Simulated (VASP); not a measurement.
## PbI2: single point with PBE

PbI2:

```
Pb I
1.0
     4.46201    0.00000    0.00000
    -2.23101    3.86422    0.00000
     0.00000    0.00000    6.83457
Pb I
1 2
Direct
  0.00000 0.00000 0.00000
  0.66667 0.33333 0.73500
  0.33333 0.66667 0.26500
```

This cell differs from its parent crystal: volume scaled by 0.94.

| Property | Result |
| --- | --- |
| Program | VASP 6.6.1 |
| Task | single point |
| Functional | PBE |
| Potentials or basis | VASP PAW PBE potentials, release 64 (Pb_d, I) |
| Cutoff | 500 eV |
| k mesh | 7 × 7 × 4 |
| Occupations | fermi-dirac, width 0.05 eV |
| Spin | no spin polarisation |
| Dipole correction | no |
| Further INCAR settings | ALGO = Normal; EDIFF = 1e-06; NBANDS = 21 |

```json
{"Pressure": "4.0 GPa", "Largest force": "0.518 eV/Å", "Band gap on the k mesh": "2.15 eV, direct"}
```

Forces on the atoms (eV/Å):
```
Pb   0.000  0.000  0.000
I    0.000  0.000 -0.518
I    0.000  0.000  0.518
```

Stress tensor (GPa, compression positive):
```
4.01 0.00 0.00
0.00 4.01 0.00
0.00 0.00 4.09
```

Levels at points of the mesh, in eV from the valence-band top:
```
           k point  band 12  band 13  band 14  band 15  band 16  band 17
(0.00, 0.00, 0.00)    -1.12    -1.12    -0.85     2.36     3.34     3.34
(0.00, 0.00, 0.50)    -0.92    -0.92     0.00     2.15     3.12     3.12
```

Run time: 44 s on 1 thread of Intel(R) Xeon(R) Platinum 8488C (Sapphire Rapids) (shared host), peak memory 0.26 GiB.

Caveat: spin-orbit coupling is left out, which moves the levels of the heavy elements; this functional lacks dispersion, which binds the layers, so the pressure and a relaxed spacing across them are unreliable. A k mesh can miss the band edges.
